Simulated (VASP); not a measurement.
# Ca in VASP: single point with PBEsol

Aim: the single point of Ca with PBEsol.

Everything below comes from runs of VASP 6.6.1. Logs are shortened: lines on timing, memory, paths and dates and some standing lists are left out, and cuts for length are marked.

**1. The cell of the first run**

The cell holds a slab with vacuum, 13 atoms: a = 7.891 Å, b = 7.891 Å, c = 18.443 Å, α = 90.00°, β = 90.00°, γ = 60.00°.

**2. Single point, PBEsol**

File INCAR:

```
SYSTEM = Ca
  PREC = Accurate
  ENCUT = 520
  EDIFF = 1E-6
  ISMEAR = -1
  SIGMA = 0.05
  LREAL = .FALSE.
  LASPH = .TRUE.
  NELM = 80
  ALGO = Normal
  ISIF = 2
  LWAVE = .FALSE.
  LCHARG = .TRUE.
  GGA = PS
  LELF = .TRUE.
  LVHAR = .TRUE.
  NBANDS = 77
```

File KPOINTS:

```
regular mesh
0
G
  2 2 1
  0 0 0
```

File POSCAR:

```
Ca
1.0
    7.8913120000      0.0000000000      0.0000000000
    3.9456560000      6.8340760000      0.0000000000
    0.0000000000      0.0000000000     18.4432290000
Ca
13
Direct
    0.1666640452      0.1666648132      0.0542204405
    0.6666696209      0.1666648132      0.0542204405
    0.1666686331      0.6666738854      0.0542204405
    0.6666615366      0.6666738854      0.0542204405
   -0.1359351074      0.3393875046      0.2147021002
    0.2950238558      0.4194422187      0.2162202725
   -0.1920165504      0.9355763676      0.2303718075
    0.2793457878      0.8901422811      0.2290054524
   -0.0036951019      0.0413516033      0.4110180490
    0.4285944659      0.1252839447      0.3978262158
   -0.0350752723      0.5458382377      0.3656409623
    0.4651077856      0.5627681050      0.3904468138
    0.1797799402      0.5270354032      0.5551739340
```

Potentials or basis: VASP PAW PBE potentials, release 64 (Ca_sv).

The run is started by

```console
cat potpaw_PBE.64/Ca_sv/POTCAR > POTCAR
mpirun -np 1 vasp_std > vasp.out
```

OUTCAR:

```text
SYSTEM = Ca
   PREC = Accurate
   ENCUT = 520
   EDIFF = 1E-6
   ISMEAR = -1
   LREAL = .FALSE.
   LASPH = .TRUE.
   NELM = 80
   ISIF = 2
   GGA = PS

 ion  position               nearest neighbor table
   1  0.167  0.167  0.054-
   2  0.667  0.167  0.054-
   3  0.167  0.667  0.054-
   4  0.667  0.667  0.054-
   5  0.864  0.339  0.215-
   6  0.295  0.419  0.216-
   7  0.808  0.936  0.230-
   8  0.279  0.890  0.229-
   9  0.996  0.041  0.411-
  10  0.429  0.125  0.398-
  11  0.965  0.546  0.366-
  12  0.465  0.563  0.390-
  13  0.180  0.527  0.555-

  LATTYP: Found a hexagonal cell.
 ALAT       =     7.8913114274
 C/A-ratio  =     2.3371563991

  Lattice vectors:

 A1 = (  -3.9456560000,  -6.8340760000,   0.0000000000)
 A2 = (   7.8913120000,   0.0000000000,   0.0000000000)
 A3 = (   0.0000000000,   0.0000000000,  18.4432290000)

Analysis of symmetry for initial positions (statically):
=====================================================================
 Subroutine PRICEL returns:
 Original cell was already a primitive cell.

 Routine SETGRP: Setting up the symmetry group for a
 hexagonal supercell.

 Subroutine GETGRP returns: Found  1 space group operations
 (whereof  1 operations were pure point group operations)
 out of a pool of 24 trial point group operations.

The static configuration has the point symmetry C_1 .

Analysis of symmetry for dynamics (positions and initial velocities):
=====================================================================
 Subroutine PRICEL returns:
 Original cell was already a primitive cell.

 Routine SETGRP: Setting up the symmetry group for a
 hexagonal supercell.

 Subroutine GETGRP returns: Found  1 space group operations
 (whereof  1 operations were pure point group operations)
 out of a pool of 24 trial point group operations.

The dynamic configuration has the point symmetry C_1 .

 Subroutine INISYM returns: Found  1 space group operations
 (whereof  1 operations are pure point group operations),
 and found     1 'primitive' translations

----------------------------------------------------------------------------------------

                                     Primitive cell

  volume of cell :     994.6401

  direct lattice vectors                    reciprocal lattice vectors
     7.891312000  0.000000000  0.000000000     0.126721640 -0.073162780  0.000000000
     3.945656000  6.834076000  0.000000000     0.000000000  0.146325560  0.000000000
     0.000000000  0.000000000 18.443229000     0.000000000  0.000000000  0.054220440

  length of vectors
     7.891312000  7.891311427 18.443229000     0.146325550  0.146325560  0.054220440

  position of ions in fractional coordinates (direct lattice)
     0.166664045  0.166664813  0.054220441
     0.666669621  0.166664813  0.054220441
     0.166668633  0.666673885  0.054220441
     0.666661537  0.666673885  0.054220441
     0.864064893  0.339387505  0.214702100
     0.295023856  0.419442219  0.216220273
     0.807983450  0.935576368  0.230371807
     0.279345788  0.890142281  0.229005452
     0.996304898  0.041351603  0.411018049
     0.428594466  0.125283945  0.397826216
     0.964924728  0.545838238  0.365640962
     0.465107786  0.562768105  0.390446814
     0.179779940  0.527035403  0.555173934

  ion indices of the primitive-cell ions
   primitive index   ion index
                 1           1
                 2           2
                 3           3
                 4           4
                 5           5
                 6           6
                 7           7
                 8           8
                 9           9
                10          10
                11          11
                12          12
                13          13

----------------------------------------------------------------------------------------

 KPOINTS: regular mesh

Automatic generation of k-mesh.
 Grid dimensions read from file:
 generate k-points for:    2    2    1

 Generating k-lattice:

  Cartesian coordinates                     Fractional coordinates (reciprocal lattice)
     0.063360820 -0.036581390  0.000000000     0.500000000  0.000000000  0.000000000
     0.000000000  0.073162780  0.000000000     0.000000000  0.500000000  0.000000000
     0.000000000  0.000000000  0.054220440     0.000000000  0.000000000  1.000000000

  Length of vectors
     0.073162775  0.073162780  0.054220440

  Shift w.r.t. Gamma in fractional coordinates (k-lattice)
     0.000000000  0.000000000  0.000000000

 Subroutine IBZKPT returns following result:
 ===========================================

 Found      4 irreducible k-points:

 Following reciprocal coordinates:
            Coordinates               Weight
  0.000000  0.000000  0.000000      1.000000
  0.500000 -0.000000  0.000000      1.000000
  0.500000  0.500000  0.000000      1.000000
  0.000000  0.500000  0.000000      1.000000
   k-points           NKPTS =      4   k-points in BZ     NKDIM =      4   number of bands    NBANDS=     77
   number of dos      NEDOS =    301   number of ions     NIONS =     13
   total plane-waves  NPLWV = 504000
   dimension x,y,z NGX =    60 NGY =   60 NGZ =  140
   dimension x,y,z NGXF=   120 NGYF=  120 NGZF=  280
   ions per type =              13
   NGX,Y,Z   is equivalent  to a cutoff of  12.64, 12.64, 12.62 a.u.
   NGXF,Y,Z  is equivalent  to a cutoff of  25.28, 25.28, 25.24 a.u.
 SYSTEM =  Ca
   PREC   = accura    normal or accurate (medium, high low for compatibility)
   ISTART =      0    job   : 0-new  1-cont  2-samecut
   ICHARG =      2    charge: 1-file 2-atom 10-const
   ISPIN  =      1    spin polarized calculation?
   LNONCOLLINEAR =      F non collinear calculations
   LSORBIT =      F    spin-orbit coupling
   LASPH  =      T    aspherical Exc in radial PAW
   ENCUT  =  520.0 eV  38.22 Ry    6.18 a.u.  14.67 14.67 34.29*2*pi/ulx,y,z
   NELM   =     80;   NELMIN=  2; NELMDL= -5     # of ELM steps
   EDIFF  = 0.1E-05   stopping-criterion for ELM
   LREAL  =      F    real-space projection
   EDIFFG = 0.1E-04   stopping-criterion for IOM
   NSW    =      0    number of steps for IOM
   IBRION =     -1    ionic relax: 0-MD 1-quasi-New 2-CG
   NFREE  =      0    steps in history (QN), initial steepest desc. (CG)
   ISIF   =      2    stress and relaxation
   ISYM   =      2    0-nonsym 1-usesym 2-fastsym
   POTIM  = 0.5000    time-step for ionic-motion
   TEBEG  =    0.0;   TEEND  =   0.0 temperature during run
   PSTRESS=    0.0 pullay stress
   NELECT =     130.0000    total number of electrons
   NUPDOWN=      -1.0000    fix difference up-down
   EMIN   =  10.00;   EMAX   =-10.00  energy-range for DOS
   EFERMI =   0.00;   METHOD = LEGACY
   ISMEAR =    -1;   SIGMA  =   0.05  broadening in eV -4-tet -1-fermi 0-gaus
   EFERMI_NEDOS =   21; number of points for ismear=-14 and -15
   IALGO  =     38    algorithm
   IMIX   =      4    mixing-type and parameters
     AMIX     =   0.40;   BMIX     =  1.00
     AMIX_MAG =   1.60;   BMIX_MAG =  1.00
  volume/ion in A,a.u.               =      76.51       516.32
  Fermi-wavevector in a.u.,A,eV,Ry     =   0.830808  1.569999  9.391310  0.690242
  Thomas-Fermi vector in A             =   1.943588
   LORBIT       =      0    0 simple, 1 ext, 2 COOP (PROOUT), +10 PAW based schemes
   GGA     = PS    functional components
   LHFCALC =     F    Hartree Fock is set to
   AEXX    =    0.0000 exact exchange contribution
   IVDW    =     0    specifies the selected vdW correction
   LEPSILON=     F    determine dielectric tensor
   LRPA    =     F    only Hartree local field effects (RPA)
 non-spin polarized calculation
  energy-cutoff  :      520.00
  volume of cell :      994.64
 maximum number of plane-waves:     26796
 NGX is ok and might be reduce to    60

 number of electron     129.9999999 magnetization

 Free energy of the ion-electron system (eV)
  ---------------------------------------------------
  ext. energy  EPLUGINS =         0.00000000
  ---------------------------------------------------
  free energy    TOTEN  =       -23.05645126 eV

  energy without entropy =      -22.87604787  energy(sigma->0) =      -22.96624957

 E-fermi :   0.0162     XC(G=0):  -5.2538

 val. band max:        0.0054774886   @ k =   0.5000  -0.0000   0.0000
 cond. band min:       0.0475693541   @ k =   0.0000   0.0000   0.0000
 fundamental gap:      0.0420918655
 Fermi energy:         0.0161751259

 k-point     1 :       0.0000    0.0000    0.0000
  band No.  band energies     occupation
      1     -43.3631      2.00000
      2     -42.4740      2.00000
      3     -42.3577      2.00000
      4     -42.3376      2.00000
      5     -42.3323      2.00000
      6     -42.3063      2.00000
[... 69 lines left out ...]
     76       0.6006      0.00002
     77       0.6106      0.00001

 k-point     2 :       0.5000   -0.0000    0.0000
  band No.  band energies     occupation
      1     -43.3631      2.00000
      2     -42.4739      2.00000
      3     -42.3576      2.00000
      4     -42.3366      2.00000
      5     -42.3332      2.00000
      6     -42.3064      2.00000
[... 69 lines left out ...]
     76       0.6842      0.00000
     77       0.7939      0.00000

 k-point     3 :       0.5000    0.5000    0.0000
  band No.  band energies     occupation
      1     -43.3631      2.00000
      2     -42.4739      2.00000
      3     -42.3576      2.00000
      4     -42.3374      2.00000
      5     -42.3323      2.00000
      6     -42.3065      2.00000
[... 69 lines left out ...]
     76       0.6936      0.00000
     77       0.7482      0.00000

 k-point     4 :       0.0000    0.5000    0.0000
  band No.  band energies     occupation
      1     -43.3631      2.00000
      2     -42.4739      2.00000
      3     -42.3576      2.00000
      4     -42.3364      2.00000
      5     -42.3334      2.00000
      6     -42.3064      2.00000
[... 69 lines left out ...]
     76       0.6743      0.00000
     77       0.7516      0.00000

------------------------ aborting loop because EDIFF is reached ----------------------------------------

  FORCE on cell =-STRESS in cart. coord.  units (eV):
  Direction    XX          YY          ZZ          XY          YZ          ZX
  --------------------------------------------------------------------------------------
  -------------------------------------------------------------------------------------
  Total       -3.3659408     -2.0483627     -0.2640101     -0.0237605     -1.9262960     -0.2798727
  in kB       -5.4218948     -3.2995252     -0.4252704     -0.0382737     -3.1028989     -0.4508221
  external PRESSURE =      -3.0488968 kB  Pullay stress =       0.0000000 kB

 VOLUME and BASIS-vectors are now :
 -----------------------------------------------------------------------------
  energy-cutoff  :      520.00
  volume of cell :      994.64
      direct lattice vectors                 reciprocal lattice vectors
     7.891312000  0.000000000  0.000000000     0.126721640 -0.073162780  0.000000000
     3.945656000  6.834076000  0.000000000     0.000000000  0.146325560  0.000000000
     0.000000000  0.000000000 18.443229000     0.000000000  0.000000000  0.054220440

 POSITION                                       TOTAL-FORCE (eV/Angst)
 -----------------------------------------------------------------------------------
      1.97280      1.13900      1.00000         0.075966     -0.031046     -0.133317
      5.91850      1.13900      1.00000         0.038528      0.103042     -0.090947
      3.94570      4.55610      1.00000        -0.057576      0.291605     -0.177564
      7.89130      4.55610      1.00000        -0.005953      0.097781      0.155692
      8.15771      2.31940      3.95980        -0.406032      0.773645      0.045065
      3.98310      2.86650      3.98780         0.155557     -0.505815      0.083535
     10.06751      6.39380      4.24880        -0.645329     -0.479433     -0.030431
      5.71660      6.08330      4.22360         0.827393     -0.205840      0.013878
      8.02531      0.28260      7.58050        -0.247936      0.094171      0.032147
      3.87650      0.85620      7.33720         0.103860     -0.568020     -0.022814
      9.76821      3.73030      6.74360         0.068875      0.412186      0.534115
      5.89080      3.84600      7.20110         0.130002      0.011786     -0.005865
      3.49820      3.60180     10.23920        -0.037356      0.005939     -0.403495
 -----------------------------------------------------------------------------------
    total drift:                                0.000150      0.000125      0.000821

  FREE ENERGIE OF THE ION-ELECTRON SYSTEM (eV)
  ---------------------------------------------------
  free  energy   TOTEN  =       -23.0564512596 eV

  energy  without entropy=      -22.8760478709  energy(sigma->0) =      -22.96624957
```

Run time: 14 min. Hardware: 1 thread of AMD EPYC (Zen 3), shared host; peak memory 0.97 GiB.

Results:

| Item | Value |
| --- | --- |
| Free energy | -23.0565 eV |
| Largest force | 0.875 eV/Å |
| Band gap on the k mesh | zero (bands 65 and 66 overlap by 0.18 eV) |

Forces in eV/Å, atoms in the order of the input:
```
Ca   0.076 -0.031 -0.133
Ca   0.039  0.103 -0.091
Ca  -0.058  0.292 -0.178
Ca  -0.006  0.098  0.156
Ca  -0.406  0.774  0.045
Ca   0.156 -0.506  0.084
Ca  -0.645 -0.479 -0.030
Ca   0.827 -0.206  0.014
Ca  -0.248  0.094  0.032
Ca   0.104 -0.568 -0.023
Ca   0.069  0.412  0.534
Ca   0.130  0.012 -0.006
Ca  -0.037  0.006 -0.403
```

Caveat: the k points lie up to 0.46 Å⁻¹ apart; the atoms stand as in a frame of molecular dynamics; there is no dipole correction, which matters where the two faces differ; the PAW data sets were made with another functional, which shifts forces and pressure a little.

The gap in the log of VASP goes by the Fermi energy; the results here count the filled bands.